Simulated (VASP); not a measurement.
# C11O in VASP: a series of runs

The runs below take C11O through single point, with PBE+D3(BJ).

Everything below comes from runs of VASP 6.6.1. Logs are shortened: lines on timing, memory, paths and dates and some standing lists are left out, and cuts for length are marked.

**1. The cell of the first run**

The cell holds a slab with vacuum, 12 atoms: a = 3.647 Å, b = 4.269 Å, c = 23.181 Å, α = 90.00°, β = 90.00°, γ = 112.97°.

**2. Single point, PBE+D3(BJ)**

Contents of INCAR:

```
SYSTEM = C11O
ALGO = Normal
DIPOL = 0.5 0.5 0.319
EDIFF = 1E-6
ENCUT = 520
GGA = PE
IDIPOL = 3
ISIF = 2
ISMEAR = 0
IVDW = 12
LASPH = .TRUE.
LCHARG = .FALSE.
LDIPOL = .TRUE.
LREAL = .FALSE.
LWAVE = .FALSE.
NBANDS = 37
NELM = 80
PREC = Accurate
SIGMA = 0.05
```

Contents of KPOINTS:

```
k-points
0
G
  8 7 1
  0 0 0
```

Contents of POSCAR:

```
C11O
1.0
    3.6473242347      0.0000000000      0.0000000000
   -1.6658829406      3.9310150970      0.0000000000
    0.0000000000      0.0000000000     23.1809581692
C O
11 1
Direct
    0.5001799340      0.3333933113      0.1725554212
    0.4998200660      0.6666066887      0.1725554212
    0.5001799340      0.8333933113      0.2257231425
    0.4998200660      0.1666066887      0.2257231425
    0.5000212331      0.3353169669      0.2788716798
    0.4999787669      0.6646830331      0.2788716798
    0.5001286273      0.8366480408      0.3322552327
    0.4998713727      0.1633519592      0.3322552327
    0.4997623703      0.3544335274      0.3809574266
    0.5002376297      0.6455664726      0.3809574266
    0.4997623703      0.6044335274      0.5470420194
    0.4997623703      0.6044335274      0.4974323358
```

Potentials or basis: VASP PAW PBE potentials, release 64 (C, O).

Started as:

```console
> cat potpaw_PBE.64/C/POTCAR potpaw_PBE.64/O/POTCAR > POTCAR
> mpirun -np 1 vasp_std > vasp.out
```

OUTCAR:

```text
SYSTEM = C11O
   EDIFF = 1E-6
   ENCUT = 520
   GGA = PE
   ISIF = 2
   ISMEAR = 0
   IVDW = 12
   LASPH = .TRUE.
   LREAL = .FALSE.
   NELM = 80
   PREC = Accurate
 IVDW          = 12

 ion  position               nearest neighbor table
   1  0.500  0.333  0.173-   4 1.42   2 1.42
   2  0.500  0.667  0.173-   3 1.42   1 1.42
   3  0.500  0.833  0.226-   2 1.42   4 1.42   6 1.43
   4  0.500  0.167  0.226-   1 1.42   3 1.42   5 1.43
   5  0.500  0.335  0.279-   6 1.41   4 1.43   8 1.44
   6  0.500  0.665  0.279-   5 1.41   3 1.43   7 1.44
   7  0.500  0.837  0.332-  10 1.39   8 1.40   6 1.44
   8  0.500  0.163  0.332-   9 1.39   7 1.40   5 1.44
   9  0.500  0.354  0.381-  10 1.24   8 1.39
  10  0.500  0.646  0.381-   9 1.24   7 1.39
  11  0.500  0.604  0.547-  12 1.15
  12  0.500  0.604  0.497-  11 1.15

  LATTYP: Found a simple monoclinic cell.
 ALAT       =     3.6473242347
 B/A-ratio  =     6.3556066523
 C/A-ratio  =     1.1705653965
 COS(beta)  =    -0.3901884655

  Lattice vectors:

 A1 = (   3.6473242347,   0.0000000000,   0.0000000000)
 A2 = (   0.0000000000,   0.0000000000, -23.1809581692)
 A3 = (  -1.6658829406,   3.9310150970,   0.0000000000)

Analysis of symmetry for initial positions (statically):
=====================================================================
 Subroutine PRICEL returns:
 Original cell was already a primitive cell.

 Routine SETGRP: Setting up the symmetry group for a
 simple monoclinic supercell.

 Subroutine GETGRP returns: Found  1 space group operations
 (whereof  1 operations were pure point group operations)
 out of a pool of  4 trial point group operations.

The static configuration has the point symmetry C_1 .

Analysis of symmetry for dynamics (positions and initial velocities):
=====================================================================
 Subroutine PRICEL returns:
 Original cell was already a primitive cell.

 Routine SETGRP: Setting up the symmetry group for a
 simple monoclinic supercell.

 Subroutine GETGRP returns: Found  1 space group operations
 (whereof  1 operations were pure point group operations)
 out of a pool of  4 trial point group operations.

The dynamic configuration has the point symmetry C_1 .

 Subroutine INISYM returns: Found  1 space group operations
 (whereof  1 operations are pure point group operations),
 and found     1 'primitive' translations

[... 132 lines left out ...]
   IMIX   =      4    mixing-type and parameters
     AMIX     =   0.40;   BMIX     =  1.00
     AMIX_MAG =   1.60;   BMIX_MAG =  1.00
  volume/ion in A,a.u.               =      27.70       186.91
  Fermi-wavevector in a.u.,A,eV,Ry     =   0.870686  1.645357 10.314486  0.758093
  Thomas-Fermi vector in A             =   1.989686
   LORBIT       =      0    0 simple, 1 ext, 2 COOP (PROOUT), +10 PAW based schemes
   GGA     = PE    functional components
   LHFCALC =     F    Hartree Fock is set to
   AEXX    =    0.0000 exact exchange contribution
   IVDW    =    12    specifies the selected vdW correction
   LEPSILON=     F    determine dielectric tensor
   LRPA    =     F    only Hartree local field effects (RPA)
 non-spin polarized calculation
 Gauss-broadening in eV      SIGMA  =   0.05
  energy-cutoff  :      520.00
  volume of cell :      332.36
 maximum number of plane-waves:      8992
   NGX = 13   NGY = 15   NGZ = 87

 dipolmoment           0.000000      0.000000      0.009621 electrons x Angstroem

 number of electron      50.0000002 magnetization

 dipolmoment           0.000000      0.000000     -0.069817 electrons x Angstroem

 Free energy of the ion-electron system (eV)
  ---------------------------------------------------
  ext. energy  EPLUGINS =         0.00000000
  ---------------------------------------------------
  free energy    TOTEN  =       -97.11845229 eV

  energy without entropy =      -97.11521277  energy(sigma->0) =      -97.11683253

 E-fermi :  -2.7833     XC(G=0):  -4.3717

 val. band max:       -2.7863709976   @ k =  -0.1250   0.4286   0.0000
 cond. band min:      -2.7219849821   @ k =  -0.2500   0.4286   0.0000
 fundamental gap:      0.0643860154
 Fermi energy:        -2.7833394587

 k-point     1 :       0.0000    0.0000    0.0000
  band No.  band energies     occupation
      1     -26.8798      2.00000
      2     -21.4883      2.00000
      3     -19.6440      2.00000
      4     -16.9391      2.00000
      5     -16.0684      2.00000
      6     -15.4684      2.00000
[... 949 lines left out ...]
     36       5.3232      0.00000
     37       5.4178      0.00000

 [... further k-points ...]

------------------------ aborting loop because EDIFF is reached ----------------------------------------

 vacuum level on the upper side and lower side of the slab       (xc-potential included)        -0.438         0.424

 Edisp (eV)   -1.29960

 E8    (eV) :    -0.3796

  FORCE on cell =-STRESS in cart. coord.  units (eV):
  Direction    XX          YY          ZZ          XY          YZ          ZX
  --------------------------------------------------------------------------------------
  -------------------------------------------------------------------------------------
  Total       0.02024    -1.54081    -1.74423     0.59765     0.16514    -0.07118
  in kB       0.09757    -7.42761    -8.40823     2.88105     0.79606    -0.34314
  external pressure =       -5.25 kB  Pullay stress =        0.00 kB

 VOLUME and BASIS-vectors are now :
 -----------------------------------------------------------------------------
  energy-cutoff  :      520.00
  volume of cell :      332.36
      direct lattice vectors                 reciprocal lattice vectors
     3.647324235  0.000000000  0.000000000     0.274173596  0.116189102  0.000000000
    -1.665882941  3.931015097  0.000000000     0.000000000  0.254387219  0.000000000
     0.000000000  0.000000000 23.180958169     0.000000000  0.000000000  0.043138855

 POSITION                                       TOTAL-FORCE (eV/Angst)
 -----------------------------------------------------------------------------------
      1.26892      1.31057      4.00000        -2.626748      6.146709      1.134397
      0.71252      2.62044      4.00000         2.626629     -6.146508      1.134559
      0.43598      3.27608      5.23248        -0.160755      0.384974     -1.175581
      1.54546      0.65493      5.23248         0.157373     -0.376570     -1.177119
      1.26514      1.31814      6.46451         0.014247     -0.024720     -0.015513
      0.71630      2.61288      6.46451        -0.002881     -0.001919     -0.005604
      0.43037      3.28888      7.70199        -0.013006      0.029134      0.018541
      1.55107      0.64214      7.70199        -0.017408      0.042059     -0.041164
      1.23235      1.39328      8.83096         0.063373     -0.151743     -0.091276
      0.74909      2.53773      8.83096        -0.004931      0.016522     -0.343443
      0.81588      2.37604     12.68096         0.003402     -0.007381     -0.635790
      0.81588      2.37604     11.53096        -0.039297      0.089441      1.197993
 -----------------------------------------------------------------------------------
    total drift:                               -0.000376     -0.000153     -0.000548

  FREE ENERGIE OF THE ION-ELECTRON SYSTEM (eV)
  ---------------------------------------------------
  free  energy   TOTEN  =       -98.4180522720 eV

  energy  without entropy=      -98.4148127594  energy(sigma->0) =      -98.41643252

 vacuum level on the upper side and lower side of the slab         2.868         3.749
```

OSZICAR:

```text
N       E                     dE             d eps       ncg     rms          rms(c)
DAV:   1     0.376086596292E+03    0.37609E+03   -0.20889E+04  2154   0.109E+03
DAV:   2    -0.496638971751E+02   -0.42575E+03   -0.40708E+03  3106   0.258E+02
DAV:   3    -0.102954112132E+03   -0.53290E+02   -0.52525E+02  2637   0.962E+01
[... 15 lines left out ...]
DAV:  19    -0.971184085366E+02   -0.40695E-04   -0.48325E-06  2148   0.108E-02    0.260E-03
DAV:  20    -0.971184334588E+02   -0.24922E-04   -0.17009E-06  2061   0.711E-03    0.161E-03
DAV:  21    -0.971184499150E+02   -0.16456E-04   -0.15180E-06  2040   0.590E-03    0.704E-04
DAV:  22    -0.971184522488E+02   -0.23337E-05   -0.29771E-07  1863   0.245E-03    0.368E-04
DAV:  23    -0.971184522859E+02   -0.37126E-07   -0.95016E-08  1525   0.118E-03
   1 F= -.98418052E+02 E0= -.98416433E+02  d E =-.323951E-02
```

stdout:

```text
POSCAR found type information on POSCAR C O
 POSCAR found :  2 types and      12 ions
 scaLAPACK will be used
 LDA part: xc-table for (Slater+PW92), standard interpolation
 POSCAR, INCAR and KPOINTS ok, starting setup
 FFT: planning ... GRIDC
 FFT: planning ... GRID_SOFT
 FFT: planning ... GRID
 WAVECAR not read
 entering main loop
```

Wall time 14 min (1 thread of Intel Xeon 6975P-C (Granite Rapids), shared host); peak memory 0.54 GiB.

Results:

```yaml
Free_energy: -98.4181 eV
Largest_force: 6.780 eV/Å
Band_gap_on_the_k_mesh: zero (bands 25 and 26 overlap by 0.74 eV)
Dispersion_energy_per_atom: -0.108 eV
```

Forces in eV/Å, atoms in the order of the input:
```
C   -2.627  6.147  1.134
C    2.627 -6.147  1.135
C   -0.161  0.385 -1.176
C    0.157 -0.377 -1.177
C    0.014 -0.025 -0.016
C   -0.003 -0.002 -0.006
C   -0.013  0.029  0.019
C   -0.017  0.042 -0.041
C    0.063 -0.152 -0.091
C   -0.005  0.017 -0.343
C    0.003 -0.007 -0.636
O   -0.039  0.089  1.198
```

**3. Single point, PBE+D3(BJ)**

Contents of INCAR:

```
SYSTEM = C11O
  PREC = Accurate
  ENCUT = 520
  EDIFF = 1E-6
  ISMEAR = 0
  SIGMA = 0.05
  LREAL = .FALSE.
  LASPH = .TRUE.
  NELM = 80
  ALGO = Normal
  ISIF = 2
  LWAVE = .FALSE.
  LCHARG = .FALSE.
  LDIPOL = .TRUE.
  IDIPOL = 3
  DIPOL = 0.5 0.5 0.319
  GGA = PE
  IVDW = 12
  NBANDS = 37
```

Contents of KPOINTS:

```
Automatic mesh
0
G
  8 7 1
  0 0 0
```

Changes to POSCAR since step 2:

```diff
@@ -18,3 +18,3 @@
     0.5002376297      0.6455664726      0.3809574266
-    0.4997623703      0.6044335274      0.5470420194
-    0.4997623703      0.6044335274      0.4974323358
+    0.7497623703      0.3544335274      0.5470420194
+    0.7497623703      0.3544335274      0.4974323358
```

Potentials or basis: VASP PAW PBE potentials, release 64 (C, O).

Started as:

```console
> cat potpaw_PBE.64/C/POTCAR potpaw_PBE.64/O/POTCAR > POTCAR
> mpirun -np 1 vasp_std > vasp.out
```

Run time: 11 min. Hardware: 1 thread of Intel Xeon 6975P-C (Granite Rapids), shared host; peak memory 0.54 GiB.

It converged, with:

| Quantity | Value |
| --- | --- |
| Free energy | -98.5241 eV |
| Largest force | 6.779 eV/Å |
| Band gap on the k mesh | zero (bands 25 and 26 overlap by 0.74 eV) |
| Dispersion energy per atom | -0.108 eV |

Forces on the atoms (eV/Å):
```
C   -2.627  6.145  1.136
C    2.626 -6.146  1.136
C   -0.155  0.381 -1.176
C    0.161 -0.386 -1.175
C    0.006  0.006  0.002
C   -0.010  0.020 -0.007
C   -0.010 -0.027 -0.019
C    0.026 -0.037  0.040
C   -0.072 -0.013 -0.184
C   -0.046  0.098  0.047
C   -0.013  0.002 -0.685
O    0.114 -0.042  0.887
```

Levels at points of the mesh, in eV from the Fermi level:
```csv
k point,band 23,band 24,band 25,band 26,band 27,band 28
"(0.00, 0.00, 0.00)",-1.38,-1.33,0.62,0.68,1.27,1.75
"(0.50, 0.00, 0.00)",-1.07,-0.75,0.08,1.12,1.29,1.93
```

**4. Single point, PBE+D3(BJ)**

Contents of INCAR:

```
PREC = Accurate
ENCUT = 520
EDIFF = 1E-6
ISMEAR = 0
SIGMA = 0.05
LREAL = F
LASPH = T
NELM = 60
ALGO = Normal
ISIF = 2
LWAVE = F
LCHARG = F
LDIPOL = T
IDIPOL = 3
DIPOL = 0.5 0.5 0.319
GGA = PE
IVDW = 12
NBANDS = 37
```

Contents of KPOINTS:

```
regular mesh
0
Gamma
  8 7 1
```

Changes to POSCAR since step 3:

```diff
@@ -18,3 +18,3 @@
     0.5002376297      0.6455664726      0.3809574266
-    0.7497623703      0.3544335274      0.5470420194
-    0.7497623703      0.3544335274      0.4974323358
+    0.4997623703      1.1044335274      0.5470420194
+    0.4997623703      1.1044335274      0.4974323358
```

Started as:

```console
> cat potpaw_PBE.64/C/POTCAR potpaw_PBE.64/O/POTCAR > POTCAR
> mpirun -np 1 vasp_std > vasp.out
```

Wall time 12 min (1 thread of Intel Xeon 6975P-C (Granite Rapids), shared host); peak memory 0.54 GiB.

It converged, with:

* Free energy: -98.5505 eV
* Largest force: 6.776 eV/Å
* Band gap on the k mesh: zero (bands 25 and 26 overlap by 0.72 eV)
* Dispersion energy per atom: -0.108 eV

Forces on the atoms (eV/Å):
```
C   -2.627  6.142  1.134
C    2.627 -6.142  1.134
C   -0.162  0.382 -1.175
C    0.164 -0.388 -1.174
C    0.005  0.001  0.006
C   -0.012  0.018 -0.001
C   -0.004  0.008 -0.008
C    0.026 -0.058  0.046
C   -0.033  0.078 -0.148
C   -0.008  0.018  0.063
C   -0.003  0.007 -0.695
O    0.027 -0.065  0.816
```

Levels at points of the mesh, in eV from the Fermi level:
```csv
k point,band 23,band 24,band 25,band 26,band 27,band 28
"(0.00, 0.00, 0.00)",-1.39,-1.34,0.61,0.67,1.25,1.74
"(0.50, 0.00, 0.00)",-1.08,-0.77,0.06,1.11,1.28,1.92
```

**5. Single point, PBE+D3(BJ)**

Contents of INCAR:

```
SYSTEM = C11O
PREC = Accurate
ENCUT = 520
EDIFF = 1E-7
ISMEAR = 0
SIGMA = 0.05
LREAL = .False.
LASPH = .True.
NELM = 80
ALGO = Normal
ISIF = 2
LWAVE = .False.
LCHARG = .True.
LDIPOL = .True.
IDIPOL = 3
DIPOL = 0.5 0.5 0.319
GGA = PE
IVDW = 12
LELF = .True.
LVHAR = .True.
LVACPOTAV = .True.
NBANDS = 37
```

Contents of KPOINTS:

```
regular mesh
0
Gamma
  8 7 1
  0 0 0
```

Changes to POSCAR since step 4:

```diff
@@ -18,3 +18,3 @@
     0.5002376297      0.6455664726      0.3809574266
-    0.4997623703      1.1044335274      0.5470420194
-    0.4997623703      1.1044335274      0.4974323358
+    0.7497623703      0.8544335274      0.5470420194
+    0.7497623703      0.8544335274      0.4974323358
```

Started as:

```console
> cat potpaw_PBE.64/C/POTCAR potpaw_PBE.64/O/POTCAR > POTCAR
> mpirun -np 1 vasp_std > vasp.out
```

It took 16 min on 1 thread of Intel Xeon 6975P-C (Granite Rapids), shared host; peak memory 0.54 GiB.

Results (log left out):

```yaml
Free_energy: -98.5391 eV
Largest_force: 6.774 eV/Å
Band_gap_on_the_k_mesh: zero (bands 25 and 26 overlap by 0.73 eV)
Dispersion_energy_per_atom: -0.108 eV
```

Forces in eV/Å, atoms in the order of the input:
```
C   -2.627  6.140  1.134
C    2.625 -6.140  1.135
C   -0.164  0.386 -1.174
C    0.164 -0.377 -1.175
C    0.014 -0.018 -0.004
C    0.000 -0.002  0.004
C   -0.013  0.049  0.043
C   -0.021  0.004 -0.015
C    0.032 -0.078  0.063
C   -0.048 -0.058 -0.164
C   -0.006 -0.010 -0.694
O    0.042  0.105  0.848
```

Levels at points of the mesh, in eV from the Fermi level:
```tsv
k point	band 22	band 23	band 24	band 25	band 26	band 27	band 28	band 29
(0.00, 0.00, 0.00)	-1.46	-1.38	-1.33	0.62	0.68	1.26	1.74	2.22
(0.50, 0.00, 0.00)	-1.73	-1.07	-0.76	0.07	1.12	1.29	1.93	2.08
```

**6. Summary**

```csv
cell,gap on the mesh (eV),largest force (eV/Å)
"as given, atomic positions A",none,6.78
"as given, atomic positions B",none,6.78
"as given, atomic positions C",none,6.78
"as given, atomic positions D",none,6.77
```

Alike in all rows: task single point; level PBE+D3(BJ); potentials or basis VASP PAW PBE potentials, release 64 (C, O); no spin polarisation; k mesh 8 × 7 × 1; cutoff (eV) 520; smearing gaussian 0.05 eV.

Absolute energies hang on the potentials; compare differences alone.

The gap in the log of VASP goes by the Fermi energy; the results here count the filled bands.